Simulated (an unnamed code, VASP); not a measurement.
**C in VASP and in the unnamed code**

```
C
1.0
     0.00000    1.76587    1.76587
     1.76587    0.00000    1.76587
     1.76587    1.76587    0.00000
C
2
Cartesian
  -0.4415 -0.4415 -0.4415
  0.4415 0.4415 0.4415
```

Alike in both runs: functional LDA; k mesh 24 × 24 × 24; occupations fermi-dirac, width 0.02 eV; no spin polarisation.

The unnamed code relaxed the structure, and its values are those at the end. VASP's run is a single point on that final structure, the one shown.

|  | VASP | unnamed code |
| --- | --- | --- |
| version | VASP 6.6.1 | unnamed code |
| potentials or method | VASP PAW LDA potentials, release 64 (C_h) | PAW with the unnamed code's default frozen-core files, scalar-relativistic |
| plane-wave cutoff (eV) | 1300 | 420 |
| valence electrons in the cell | 8 | 8 |

The unnamed code gave:

- pressure (GPa): 0.0

What did VASP give for the same quantities?

Pressure (GPa): 0.9.

LDA's correlation is that of Perdew and Zunger in VASP and of Perdew and Wang (1992) in the unnamed code.

How long it took:

|  | VASP | unnamed code |
| --- | --- | --- |
| wall time | not given | 6.7 s |
| run on | 1 core | 2 threads |
| processor | AMD EPYC 9R45 (Zen 5) | Intel Xeon Platinum 8488C (Sapphire Rapids) |
| launch command | `mpirun -np 1 vasp_std > vasp.out` | `dft run input.yaml --threads 2 --pin off --max-ram 4096MiB --backend cpu --events-out ev --progress --plain --runs-dir out` |

Each time is that of a single run on a shared host, so it is rough. The unnamed code's time covers its whole relaxation, of 7 steps. The unnamed code was a development build. These times show the scale of the cost.
